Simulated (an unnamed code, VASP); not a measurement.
Two plane-wave programs on Sr3Rh

```
Sr Rh
1.0
    -2.31644    2.31644    5.17438
     2.31644   -2.31644    5.17438
     2.31644    2.31644   -5.17438
Sr Rh
3 1
Direct
  0.50000 0.50000 0.00000
  0.25000 0.75000 0.50000
  0.75000 0.25000 0.50000
  0.00000 0.00000 0.00000
```

Alike in both runs: task relaxation of cell and atoms; functional PBE; k mesh 6 × 6 × 6; occupations gaussian, width 0.1 eV; no spin polarisation.

|  | VASP | unnamed code |
| --- | --- | --- |
| version | VASP 6.6.1 | unnamed code |
| potentials or method | VASP PAW PBE potentials, release 64 (Sr_sv, Rh_pv) | scalar-relativistic, plane waves, PAW |
| plane-wave cutoff (eV) | 600 | 420 |
| valence electrons in the cell | 45 | 47 |

```tsv
	VASP	unnamed code	unnamed code less VASP
gap on the k mesh at the Fermi level, each at its own relaxed structure (eV)	none	none	-
relaxed volume (Å³/atom)	33.65	32.82	-0.835
relaxed length of the cell vector where the two differ most in proportion (Å)	6.167	5.980	-0.1869
```

A gap of «none» marks a metal or a gap that the smearing closes. VASP's potentials hold 45 valence electrons a cell and the unnamed code's 47, so a difference there can come from the potentials and not from the codes.

Noted on VASP's run: the volume moved by over 15 %.

Run times:

|  | VASP | unnamed code |
| --- | --- | --- |
| wall time | not given | 24 s |
| run on | 1 core | 1 thread |
| processor | Intel Xeon 6975P-C (Granite Rapids) | Intel Xeon 6975P-C (Granite Rapids) |
| launch command | `mpirun -np 1 vasp_std > vasp.out` | `dft run input.yaml --threads 1 --pin off --max-ram 2560MiB --backend cpu --events-out ev --progress --plain --runs-dir out` |

Each time is that of a single run on a shared host, so it is rough. The unnamed code's time covers its whole relaxation, of 9 steps. The unnamed code was a development build.
